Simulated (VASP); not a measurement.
Runs of VASP 6.6.1 on C. The structure is that of space group Fd-3m (No. 227), or close to it. The cells are those of the table. 

| task | cell | cutoff (eV) | smearing | gap on the mesh (eV) | pressure (GPa) |
| --- | --- | --- | --- | --- | --- |
| single point | a = 2.516, b = 2.516, c = 2.500 Å, angles 60.2, 60.2, 59.6°, 2 atoms | 600 | gaussian 0.01 eV | 4.04 | 8.0 |
| single point | a = 2.516, b = 2.516, c = 2.500 Å, angles 60.2, 60.2, 59.6°, 2 atoms | 600 | gaussian 0.02 eV | 4.04 | 8.0 |
| single point | a = 2.487, b = 2.487, c = 2.500 Å, angles 59.8, 59.8, 60.3°, 2 atoms | 600 | gaussian 0.02 eV | (a) | 19.0 |
| relaxation of the atoms | atoms relaxed from a = 2.521, b = 2.521, c = 2.500 Å, angles 60.3, 60.3, 59.5°, 2 atoms | 520 | gaussian 0.02 eV | 3.98 | 7.0 |
| relaxation of the atoms | atoms relaxed from a = 2.516, b = 2.516, c = 2.500 Å, angles 60.2, 60.2, 59.6°, 2 atoms | 520 | gaussian 0.02 eV | 4.03 | 8.6 |

Alike in all rows: level PBE; potentials or basis VASP PAW PBE potentials, release 64 (C); no spin polarisation; k mesh 10 × 10 × 10.

Fill in the values left out.

(a) 3.97.

Caveats: the stress differs along the axes, from 0 to 12 GPa (at least some runs); the stress differs along the axes, from 16 to 26 GPa (at least some runs).

A k mesh can miss the band edges.

Wall times with 2 atoms in the input: PBE relaxation (2 runs), 8.4 to 9.3 s each; PBE single point (3 runs), 9.2 to 12 s each. They ran on one MPI rank of Intel Xeon (Emerald Rapids) or Intel Xeon 8481C. Launch command: `mpirun -np 1 vasp_std > vasp.out`. The times give a sense of scale, and aren't a controlled comparison. The hosts were shared with other jobs, which can slow a run.
